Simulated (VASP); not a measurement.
## GaSb: single point with PBE+D3(BJ)

GaSb, a slab with vacuum:

```
CELL_PARAMETERS angstrom
4.33438 0.00000 0.00000
-2.16719 3.75368 0.00000
0.00000 0.00000 23.61974
ATOMIC_POSITIONS crystal
Sb 0.00000 0.00000 0.16935
Sb 0.33333 0.66667 0.32597
Ga 0.33333 0.66667 0.20681
Ga 0.66667 0.33333 0.35859
```

* Program: VASP 6.6.1
* Task: single point
* Functional: PBE
* Dispersion: D3(BJ)
* Potentials or basis: VASP PAW PBE potentials, release 64 (Sb, Ga_d)
* Cutoff: 400 eV
* k mesh: 6 × 6 × 1
* Occupations: gaussian, width 0.1 eV
* Spin: no spin polarisation
* Dipole correction: yes
* Further INCAR settings: ALGO = Normal; EDIFF = 1e-06; NBANDS = 26; NELMDL = -8

```yaml
Largest_force: 0.176 eV/Å
Band_gap_on_the_k_mesh: 0.05 eV (least direct gap 0.13 eV)
Dispersion_energy_per_atom: -0.221 eV
```

Forces on the atoms (eV/Å):
```
Sb   0.000  0.000  0.176
Sb   0.000  0.000 -0.024
Ga   0.000  0.000 -0.155
Ga   0.000  0.000  0.003
```

Levels at points of the mesh, in eV from the valence-band top:
```tsv
k point	band 15	band 16	band 17	band 18	band 19	band 20	band 21	band 22
(0.00, 0.00, 0.00)	-1.13	-1.13	0.00	0.00	0.13	0.87	1.67	3.10
(0.50, 0.00, 0.00)	-2.53	-2.47	-1.30	-1.20	0.41	1.16	1.65	2.69
```

Run time: 83 s on 1 thread of Intel(R) Xeon(R) Processor (Emerald Rapids) (shared host), peak memory 0.35 GiB.

Caveat: semilocal functionals underestimate gaps, and a narrow one can read as zero; spin-orbit coupling is left out, which moves the levels of the heavy elements.
